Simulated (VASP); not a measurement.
Write the native input for VASP 6.6.1 that does the following.

```yaml
Task: single point
Functional: r2SCAN
Potentials_or_basis: VASP PAW PBE potentials, release 64 (Zn, O)
Cutoff: 520 eV
k_mesh: 12 × 12 × 6
Occupations: gaussian, width 0.02 eV
Spin: no spin polarisation
Dipole_correction: no
Further_INCAR_settings: ALGO = Normal; EDIFF = 1e-06; NBANDS = 26
```

The system is ZnO.

```xyz
4
Lattice="3.2797 0.0000 0.0000 -1.6398 2.8403 0.0000 0.0000 0.0000 5.0038" Properties=species:S:1:pos:R:3 pbc="T T T"
Zn    1.6398    0.9468    2.4647
Zn    0.0000    1.8935   -0.0372
O     1.6398    0.9468    4.4421
O     0.0000    1.8935    1.9402
```

The input as run:

POSCAR

```
ZnO
1.0
    3.2796706978      0.0000000000      0.0000000000
   -1.6398353489      2.8402781404      0.0000000000
    0.0000000000      0.0000000000      5.0038190767
Zn O
2 2
Direct
    0.6666666681      0.3333333319      0.4925697785
    0.3333333319      0.6666666681     -0.0074302215
    0.6666666654      0.3333333346      0.8877402215
    0.3333333346      0.6666666654      0.3877402215
```

INCAR.step1

```
  ALGO = Normal
  EDIFF = 1E-4
  ENCUT = 520
  GGA = PE
  ISMEAR = 0
  LASPH = True
  LCHARG = False
  LREAL = False
  LWAVE = True
  NBANDS = 26
  NELM = 80
  PREC = Accurate
  SIGMA = 0.02
```

INCAR.step2

```
  ALGO = Normal
  EDIFF = 1E-6
  ENCUT = 520
  ISIF = 2
  ISMEAR = 0
  ISTART = 1
  LASPH = True
  LCHARG = False
  LMIXTAU = True
  LREAL = False
  LWAVE = False
  METAGGA = R2SCAN
  NBANDS = 26
  NELM = 80
  PREC = Accurate
  SIGMA = 0.02
```

KPOINTS

```
k-points
0
Gamma
  12 12 6
```

Potentials or basis: VASP PAW PBE potentials, release 64 (Zn, O).

The run is started by

```bash
$ cat potpaw_PBE.64/Zn/POTCAR potpaw_PBE.64/O/POTCAR > POTCAR
$ cp INCAR.step1 INCAR
$ mpirun -np 1 vasp_std > vasp.out
$ cp INCAR.step2 INCAR
$ mpirun -np 1 vasp_std > vasp.out
```

It gave:

| Property | Result |
| --- | --- |
| Pressure | 2.7 GPa |
| Largest force | 0.012 eV/Å |
| Band gap on the k mesh | 1.31 eV |

Caveat: the stress differs along the axes, from 1 to 6 GPa; the PAW data sets were made with another functional, which shifts forces and pressure a little.

Run time: 2.9 min on 1 thread of AMD EPYC 9R45 96-Core Processor (Zen 5) (shared host), peak memory 0.19 GiB.
